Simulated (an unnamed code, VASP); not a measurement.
# Si5C in VASP and in the unnamed code

Contents of INCAR:

```
PREC = Accurate
ENCUT = 520
EDIFF = 1E-7
ISMEAR = 0
SIGMA = 0.1
LREAL = F
LASPH = T
NELM = 150
ALGO = Normal
ISIF = 2
LWAVE = F
LCHARG = F
ISPIN = 2
MAGMOM = 0 0 0 0 0 1
LORBIT = 11
GGA = PE
NBANDS = 25
```

The input KPOINTS:

```
regular mesh
0
Gamma
  6 6 4
```

POSCAR

```
Si5C
1.0
    4.5735619000      0.0000000000      0.0000000000
   -2.2867809500      3.9608207900      0.0000000000
    0.0000000000      0.0000000000      4.9016828800
Si C
5 1
Direct
    0.6666666700      0.0000000000      0.0000000000
    0.3333333300      0.3333333300      0.0000000000
    0.0000000000      0.6666666700      0.0000000000
    0.6666666700      0.3333333300      0.5000000000
    0.3333333300      0.6666666700      0.5000000000
    0.0000000000      0.0000000000      0.5000000000
```

Input for the unnamed code:

```yaml
crystal:
  lattice:
    - [4.5735619, 0.0, 0.0]
    - [-2.28678095, 3.96082079, 0.0]
    - [0.0, 0.0, 4.90168288]
  atoms:
    - { symbol: Si, position: [0.66666667, 0.0, 0.0] }
    - { symbol: Si, position: [0.33333333, 0.33333333, 0.0] }
    - { symbol: Si, position: [0.0, 0.66666667, 0.0] }
    - { symbol: Si, position: [0.66666667, 0.33333333, 0.5] }
    - { symbol: Si, position: [0.33333333, 0.66666667, 0.5] }
    - { symbol: C, position: [0.0, 0.0, 0.5], spin: 1.0 }
basis:
  ecutwfc: 420
kpoints:
  mp_grid: { grid: [6, 6, 4] }
hamiltonian:
  xc: pbe
scf:
  occupations: { method: gaussian, width: 0.1 }
  lower_state_search: "off"
output:
  forces: true
  stress: true
  eigenvalues: true
  populations: true
magnetization:
  spin_polarized: true
```

Alike in both runs: task single point; functional PBE; k mesh 6 × 6 × 4; occupations gaussian, width 0.1 eV; collinear spin.

|  | VASP | unnamed code |
| --- | --- | --- |
| version | VASP 6.6.1 | unnamed code |
| potentials or method | VASP PAW PBE potentials, release 64 (Si, C) | scalar-relativistic, plane waves, PAW |
| plane-wave cutoff (eV) | 520 | 420 |
| valence electrons in the cell | 24 | 24 |

|  | VASP | unnamed code | unnamed code less VASP |
| --- | --- | --- | --- |
| gap on the k mesh at the Fermi level (eV) | none | none | - |
| pressure (GPa) | -9.8 | -9.8 | +0.01 |
| traceless stress, the component that is largest in VASP (GPa) | -0.30 | -0.32 | -0.023 |
| rms of the force components (eV/Å) | 0.041 | 0.041 | +0.0002 |
| net moment per atom (μB) | 0.00 | 0.00 | 0.000 |

Atom by atom the forces differ by 0.000 eV/Å (rms over components). A gap of «none» marks a metal or a gap that the smearing closes. The functional is the same, so the differences come from potentials, cutoffs and numerics. The unnamed code's warnings: seeded moment not kept.

Time and hardware:

- unnamed code: 25 s of wall time on 1 thread of an Intel Xeon at 2.5 GHz (Skylake/Cascade Lake), started by `dft run input.yaml --threads 1 --pin off --max-ram 2560MiB --backend cpu --events-out ev --progress --plain --runs-dir out`.

Each run was timed once on a host shared with other jobs, which can slow it. A run may also have computed things that aren't shown. The unnamed code was a development build. These times show the scale of the cost.
